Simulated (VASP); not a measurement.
# MgS (F-43m) in VASP: single point with PBEsol

Aim: the single point of MgS with PBEsol.

All numbers are computed with VASP 6.6.1; they aren't measurements. Logs are shortened: lines on timing, memory, paths and dates and some standing lists are left out, and cuts for length are marked.

## 1. The cell of the first run

Symmetry: F-43m, No. 216, cubic system. Conventional cell: a = 5.649 Å, b = 5.649 Å, c = 5.649 Å, α = 90.00°, β = 90.00°, γ = 90.00°. Within 3.2 Å of Mg (site symmetry -43m) lie 4 S at 2.45 Å. S (site symmetry -43m) has 4 Mg at 2.45 Å within 3.2 Å.

## 2. Single point, PBEsol, non-collinear spin, zero start, spin-orbit coupling

The input, INCAR:

```
SYSTEM = MgS
PREC = Accurate
ENCUT = 600
EDIFF = 1E-6
ISMEAR = 0
SIGMA = 0.02
LREAL = .FALSE.
LASPH = .TRUE.
NELM = 200
ALGO = Normal
ISIF = 2
LWAVE = .FALSE.
LCHARG = .FALSE.
MAGMOM = 0 0 0 0 0 0
LORBIT = 11
LSORBIT = .TRUE.
GGA_COMPAT = .FALSE.
LORBMOM = .TRUE.
GGA = PS
NBANDS = 20
```

The input, KPOINTS:

```
regular mesh
0
G
  8 8 8
  0 0 0
```

The input, POSCAR:

```
MgS
1.0
    0.0000000000      2.8244326281      2.8244326281
    2.8244326281      0.0000000000      2.8244326281
    2.8244326281      2.8244326281      0.0000000000
Mg S
1 1
Direct
    0.0000000000      0.0000000000      0.0000000000
    0.2500000000      0.2500000000      0.2500000000
```

Potentials or basis: VASP PAW PBE potentials, release 64 (Mg, S).

Launch:

```bash
$ cat potpaw_PBE.64/Mg/POTCAR potpaw_PBE.64/S/POTCAR > POTCAR
$ mpirun -np 1 vasp_ncl > vasp.out
```

OUTCAR:

```text
SYSTEM = MgS
   PREC = Accurate
   ENCUT = 600
   EDIFF = 1E-6
   ISMEAR = 0
   LREAL = .FALSE.
   LASPH = .TRUE.
   NELM = 200
   ISIF = 2
   LORBIT = 11
   LSORBIT = .TRUE.
   GGA = PS

 ion  position               nearest neighbor table
   1  0.000  0.000  0.000-   2 2.45   2 2.45   2 2.45   2 2.45
   2  0.250  0.250  0.250-   1 2.45   1 2.45   1 2.45   1 2.45

  LATTYP: Found a face centered cubic cell.
 ALAT       =     5.6488652562

  Lattice vectors:

 A1 = (   0.0000000000,   2.8244326281,   2.8244326281)
 A2 = (   2.8244326281,   0.0000000000,   2.8244326281)
 A3 = (   2.8244326281,   2.8244326281,   0.0000000000)

Analysis of symmetry for initial positions (statically):
=====================================================================
 Subroutine PRICEL returns:
 Original cell was already a primitive cell.

 Routine SETGRP: Setting up the symmetry group for a
 face centered cubic supercell.

 Subroutine GETGRP returns: Found 24 space group operations
 (whereof 24 operations were pure point group operations)
 out of a pool of 48 trial point group operations.

The static configuration has the point symmetry T_d .

Analysis of symmetry for dynamics (positions and initial velocities):
=====================================================================
 Subroutine PRICEL returns:
 Original cell was already a primitive cell.

 Routine SETGRP: Setting up the symmetry group for a
 face centered cubic supercell.

 Subroutine GETGRP returns: Found 24 space group operations
 (whereof 24 operations were pure point group operations)
 out of a pool of 48 trial point group operations.

The dynamic configuration has the point symmetry T_d .

Analysis of structural, dynamic, and magnetic symmetry:
=====================================================================
 Subroutine PRICEL returns:
 Original cell was already a primitive cell.

 Routine SETGRP: Setting up the symmetry group for a
 face centered cubic supercell.

 Subroutine GETGRP returns: Found 24 space group operations
 (whereof 24 operations were pure point group operations)
 out of a pool of 48 trial point group operations.

The overall configuration has the point symmetry T_d .

 Subroutine INISYM returns: Found 24 space group operations
 (whereof 24 operations are pure point group operations),
 and found     1 'primitive' translations

----------------------------------------------------------------------------------------

[... 729 lines left out ...]
 -----------------------------------------------------------------------------------
    total drift:                                0.000000      0.000000      0.000000

  FREE ENERGIE OF THE ION-ELECTRON SYSTEM (eV)
  ---------------------------------------------------
  free  energy   TOTEN  =        -8.9189146960 eV

  energy  without entropy=       -8.9189146960  energy(sigma->0) =       -8.91891470

 orbital moment (x)

 # of ion     p       d       tot
 ----------------------------------------
  1         0.000   0.000   0.000
  2         0.000   0.000   0.000
 ----------------------------------------
            0.000   0.000   0.000

 orbital moment (y)

 # of ion     p       d       tot
 ----------------------------------------
  1        -0.000  -0.000  -0.000
  2         0.000   0.000   0.000
 ----------------------------------------
            0.000  -0.000   0.000

 orbital moment (z)

 # of ion     p       d       tot
 ----------------------------------------
  1         0.000  -0.000   0.000
  2         0.000   0.000   0.000
 ----------------------------------------
            0.000  -0.000   0.000

 Spin-Orbit-Coupling matrix elements

 Ion:    1  E_soc:     -0.0000461
 l=   1
     0.0000000    -0.0000077    -0.0000077
    -0.0000077     0.0000000    -0.0000077
    -0.0000077    -0.0000077     0.0000000
 l=   2
     0.0000000    -0.0000000     0.0000000    -0.0000000    -0.0000000
    -0.0000000     0.0000000    -0.0000000    -0.0000000    -0.0000000
     0.0000000    -0.0000000     0.0000000    -0.0000000     0.0000000
    -0.0000000    -0.0000000    -0.0000000     0.0000000    -0.0000000
    -0.0000000    -0.0000000     0.0000000    -0.0000000     0.0000000
 l=   3
     0.0000000     0.0000000     0.0000000     0.0000000     0.0000000     0.0000000     0.0000000
     0.0000000     0.0000000     0.0000000     0.0000000     0.0000000     0.0000000     0.0000000
     0.0000000     0.0000000     0.0000000     0.0000000     0.0000000     0.0000000     0.0000000
     0.0000000     0.0000000     0.0000000     0.0000000     0.0000000     0.0000000     0.0000000
     0.0000000     0.0000000     0.0000000     0.0000000     0.0000000     0.0000000     0.0000000
     0.0000000     0.0000000     0.0000000     0.0000000     0.0000000     0.0000000     0.0000000
     0.0000000     0.0000000     0.0000000     0.0000000     0.0000000     0.0000000     0.0000000

 Ion:    2  E_soc:     -0.0016445
 l=   1
     0.0000000    -0.0002741    -0.0002741
    -0.0002741     0.0000000    -0.0002741
    -0.0002741    -0.0002741     0.0000000
 l=   2
     0.0000000     0.0000000     0.0000000     0.0000000     0.0000000
     0.0000000     0.0000000     0.0000000     0.0000000     0.0000000
     0.0000000     0.0000000     0.0000000     0.0000000     0.0000000
     0.0000000     0.0000000     0.0000000     0.0000000     0.0000000
     0.0000000     0.0000000     0.0000000     0.0000000     0.0000000
 l=   3
     0.0000000     0.0000000     0.0000000     0.0000000     0.0000000     0.0000000     0.0000000
     0.0000000     0.0000000     0.0000000     0.0000000     0.0000000     0.0000000     0.0000000
     0.0000000     0.0000000     0.0000000     0.0000000     0.0000000     0.0000000     0.0000000
     0.0000000     0.0000000     0.0000000     0.0000000     0.0000000     0.0000000     0.0000000
     0.0000000     0.0000000     0.0000000     0.0000000     0.0000000     0.0000000     0.0000000
     0.0000000     0.0000000     0.0000000     0.0000000     0.0000000     0.0000000     0.0000000
     0.0000000     0.0000000     0.0000000     0.0000000     0.0000000     0.0000000     0.0000000

 total charge

# of ion       s       p       d       tot
------------------------------------------
    1        0.165   0.148   0.039   0.352
    2        1.305   2.485   0.000   3.790
--------------------------------------------------
tot          1.470   2.633   0.039   4.142

 magnetization (x)

# of ion       s       p       d       tot
------------------------------------------
    1       -0.000  -0.000   0.000  -0.000
    2        0.000  -0.000   0.000  -0.000
--------------------------------------------------
tot         -0.000  -0.000   0.000  -0.000

 magnetization (y)

# of ion       s       p       d       tot
------------------------------------------
    1        0.000   0.000  -0.000  -0.000
    2        0.000  -0.000   0.000  -0.000
--------------------------------------------------
tot          0.000  -0.000  -0.000  -0.000

 magnetization (z)

# of ion       s       p       d       tot
------------------------------------------
    1       -0.000   0.000   0.000   0.000
    2        0.000   0.000   0.000   0.000
--------------------------------------------------
tot         -0.000   0.000   0.000   0.000
```

OSZICAR:

```text
N       E                     dE             d eps       ncg     rms          rms(c)
DAV:   1     0.315649903213E+02    0.31565E+02   -0.31956E+03  1728   0.722E+02
DAV:   2    -0.616490481770E+01   -0.37730E+02   -0.34363E+02  2244   0.126E+02
DAV:   3    -0.936451475797E+01   -0.31996E+01   -0.31774E+01  2220   0.372E+01
DAV:   4    -0.940170240006E+01   -0.37188E-01   -0.37173E-01  2052   0.470E+00
DAV:   5    -0.940226183819E+01   -0.55944E-03   -0.55942E-03  2068   0.605E-01    0.375E+00
DAV:   6    -0.895604483517E+01    0.44622E+00   -0.52198E-01  1936   0.422E+00    0.269E+00
DAV:   7    -0.891771927833E+01    0.38326E-01   -0.15339E-01  1988   0.224E+00    0.200E+00
DAV:   8    -0.892002563573E+01   -0.23064E-02   -0.12909E-02  1912   0.845E-01    0.113E+00
DAV:   9    -0.891891120511E+01    0.11144E-02   -0.12475E-03  1928   0.260E-01    0.411E-01
DAV:  10    -0.891887104319E+01    0.40162E-04   -0.12117E-04  2028   0.698E-02    0.279E-01
DAV:  11    -0.891890943418E+01   -0.38391E-04   -0.16985E-04  1868   0.734E-02    0.259E-02
DAV:  12    -0.891891460396E+01   -0.51698E-05   -0.62750E-06  1972   0.159E-02    0.104E-02
DAV:  13    -0.891891469603E+01   -0.92073E-07   -0.27877E-07  1528   0.385E-03
   1 F= -.89189147E+01 E0= -.89189147E+01  d E =-.631149E-15  mag=     0.0000     0.0000    -0.0000
```

stdout:

```text
POSCAR found type information on POSCAR MgS
 POSCAR found :  2 types and       2 ions
 scaLAPACK will be used
 -----------------------------------------------------------------------------
|                                                                             |
|                                                                             |
|     You enforced a specific xc type in the INCAR file but a different       |
|     I HOPE YOU KNOW WHAT YOU ARE DOING!                                     |
|                                                                             |
 -----------------------------------------------------------------------------

 LDA part: xc-table for (Slater+PW92), standard interpolation
 POSCAR, INCAR and KPOINTS ok, starting setup
 FFT: planning ... GRIDC
 FFT: planning ... GRID_SOFT
 FFT: planning ... GRID
 WAVECAR not read
 entering main loop
```

Wall time 1.8 min (1 thread of Intel Xeon 8481C, shared host); peak memory 0.34 GiB.

What came out:

```
Free energy                                           : -8.9189 eV
Pressure                                              : 0.0 GPa
Net moment                                            : 0.00 μB per cell
Valence electrons inside the program's atomic spheres : Mg 0.35; S 3.79
```

Moments on the atoms (μB; x, y, z):
```
Mg  0.00 0.00 0.00
S   0.00 0.00 0.00
```

Caveat: the PAW data sets were made with another functional, which shifts forces and pressure a little.
